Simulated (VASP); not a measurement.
A run of VASP 6.6.1:

INCAR

```
  PREC = Accurate
  ENCUT = 400
  EDIFF = 1E-6
  ISMEAR = 0
  SIGMA = 0.02
  LREAL = False
  LASPH = True
  NELM = 120
  ALGO = Normal
  ISIF = 2
  LWAVE = False
  LCHARG = True
  LDIPOL = True
  IDIPOL = 3
  DIPOL = 0.5 0.5 0.500
  GGA = CA
  LELF = True
  LVHAR = True
  LVACPOTAV = True
  NBANDS = 11
  GGA_COMPAT = False
  NELMDL = -8
```

Contents of KPOINTS:

```
Automatic mesh
0
Gamma
  9 9 1
```

The input POSCAR:

```
AlP
1.0
    3.8390000000      0.0000000000      0.0000000000
   -1.9195000000      3.3246715251      0.0000000000
    0.0000000000      0.0000000000     28.0000000000
Al P
1 1
Direct
    0.3333333333      0.6666666667      0.5025535714
    0.6666666667      0.3333333333      0.4974464286
```

Potentials or basis: VASP PAW LDA potentials, release 64 (Al, P).

The run is started by

```bash
$ cat potpaw_LDA.64/Al/POTCAR potpaw_LDA.64/P/POTCAR > POTCAR
$ mpirun -np 1 vasp_std > vasp.out
```

Hardware: 1 thread of Intel Xeon 8259CL (shared host).

Estimate the wall time of this run.

Wall time 81 s on 1 thread of Intel Xeon 8259CL, on a shared host, peak memory 0.29 GiB. Counts: scf iterations 25, k points 12.
